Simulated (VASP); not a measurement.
TaN: single point with LDA

Crystal: TaN.

```
CELL_PARAMETERS angstrom
0.00000 2.23232 2.17427
2.23232 0.00000 2.17427
2.23232 2.23232 0.00000
ATOMIC_POSITIONS crystal
Ta 0.49564 0.50436 0.50436
N 0.05634 0.94366 0.94366
```

This cell differs from its parent crystal: atoms displaced along a vibrational mode, the cell strained.

```
Program                : VASP 6.6.1
Task                   : single point
Functional             : LDA
Potentials or basis    : VASP PAW LDA potentials, release 64 (Ta_sv_GW, N)
Cutoff                 : 700 eV
k mesh                 : 18 × 18 × 18
Occupations            : gaussian, width 0.15 eV
Spin                   : no spin polarisation
Dipole correction      : no
Further INCAR settings : ALGO = Normal; EDIFF = 1e-06; NBANDS = 16
```

The pressure is -5.1 GPa, the largest force is 2.415 eV/Å and the band gap on the k mesh is zero (bands 9 and 10 overlap by 2.91 eV).

Forces on the atoms (eV/Å):
```
Ta  -2.415  0.000  0.000
N    2.415  0.000  0.000
```

Stress tensor (GPa, compression positive):
```
 11.59   0.00   0.00
  0.00 -20.10   0.00
  0.00   0.00  -6.91
```

Levels at points of the mesh, in eV from the Fermi level:
```tsv
k point	band 6	band 7	band 8	band 9	band 10	band 11	band 12	band 13
(0.00, 0.00, 0.00)	-4.83	-4.81	-4.69	-1.95	-0.50	-0.47	0.17	1.59
(0.50, 0.00, 0.00)	-9.96	-7.26	-7.15	1.59	1.89	2.09	3.73	6.47
(0.50, 0.50, 0.00)	-6.83	-6.25	-4.76	-2.63	2.65	3.57	3.63	4.09
(0.50, 0.00, 0.50)	-6.81	-6.51	-4.75	-2.41	2.62	3.39	3.78	4.25
(0.00, 0.50, 0.50)	-6.29	-5.15	-4.45	-4.36	2.21	3.27	3.38	3.70
```

It took 2.8 min on 1 thread of Intel(R) Xeon(R) 6975P-C (Granite Rapids), on a shared host, peak memory 0.58 GiB.

Caveat: the cell differs from its parent crystal (atoms displaced along a vibrational mode, the cell strained); the stress differs along the axes, from -20 to 12 GPa; spin-orbit coupling is left out, which moves the levels of the heavy elements; forces of over 1 eV/Å act on the atoms, so gaps and moduli don't describe the material at rest.
